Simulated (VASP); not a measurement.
Input of a VASP 6.6.1 run:

File INCAR:

```
SYSTEM = NdBi2S3
PREC     = Accurate       ! precision mode
ENCUT    = 500            ! plane-wave cutoff, eV
EDIFF    = 1E-7           ! SCF threshold, eV
ISMEAR   = 0              ! smearing method
SIGMA    = 0.1            ! smearing width, eV
LREAL    = .False.        ! projectors in reciprocal space
LASPH    = .True.         ! aspherical terms in the spheres
NELM     = 200            ! most SCF steps
ALGO     = Normal         ! electronic algorithm
ISIF     = 3              ! what is computed and relaxed
LWAVE    = .False.        ! write WAVECAR
LCHARG   = .False.        ! write CHGCAR
GGA      = PE             ! functional
IBRION   = 2              ! ionic algorithm
NSW      = 100            ! ionic steps
EDIFFG   = -0.01          ! ionic threshold
GGA_COMPAT= .False.      
NELMIN   = 4            
LMAXMIX  = 6              ! l up to which the mixer works
```

Contents of KPOINTS:

```
regular mesh
0
Gamma
  8 8 4
  0 0 0
```

File POSCAR:

```
NdBi2S3
1.0
    3.6335081696      0.0000000000      0.0000000000
    0.0000000000      3.6335081696      0.0000000000
    0.0000000000      0.0000000000     10.7580360766
Nd Bi S
1 2 3
Direct
    0.0000000000      0.0000000000      0.0000000000
    0.0000000000      0.0000000000      0.3495370474
    0.0000000000      0.0000000000      0.6504629526
    0.5000000000      0.5000000000      0.1437660445
    0.5000000000      0.5000000000      0.5000000000
    0.5000000000      0.5000000000      0.8562339555
```

Potentials or basis: VASP PAW PBE potentials, release 64 (Nd_3, Bi_d, S), 4f in core.

Run with:

```console
$ cat potpaw_PBE.64/Nd_3/POTCAR potpaw_PBE.64/Bi_d/POTCAR potpaw_PBE.64/S/POTCAR > POTCAR
$ mpirun -np 1 vasp_std > vasp.out
```

**Question.** Estimate the relaxed volume.

**Answer.** 23.64 Å³/atom.

**Question.** What does it give for the relaxed cell?

**Answer.** a = 3.637 Å, b = 3.637 Å, c = 10.723 Å, α = 90.00°, β = 90.00°, γ = 90.00°.

**Question.** What does it give for the space group after relaxing (to 0.1 Å)?

**Answer.** P4/mmm (No. 123).

**Question.** Predict the band gap on the k mesh.

**Answer.** Zero (an odd number of electrons rules out a gap without spin polarisation).

Forces on the atoms (eV/Å):
```
Nd   0.000  0.000  0.000
Bi   0.000  0.000  0.007
Bi   0.000  0.000 -0.007
S    0.000  0.000 -0.003
S    0.000  0.000  0.000
S    0.000  0.000  0.003
```

Caveat: spin-orbit coupling is left out, which moves the levels of the heavy elements; the 4f electrons are frozen in the core, so they carry no moment and show no levels; an odd number of electrons without spin polarisation forces a metal; a magnetic or distorted state may lie lower; the run has no spin polarisation. With open d or f shells a metallic result of PBE can be an artefact of self-interaction; +U or a hybrid may open a gap.

Time and hardware: the PBE cell relaxation behind this (6 atoms in its input) needed 7.8 min of wall time on one MPI rank of Intel Xeon 6975P-C (Granite Rapids). The host was shared, so the time is rough.
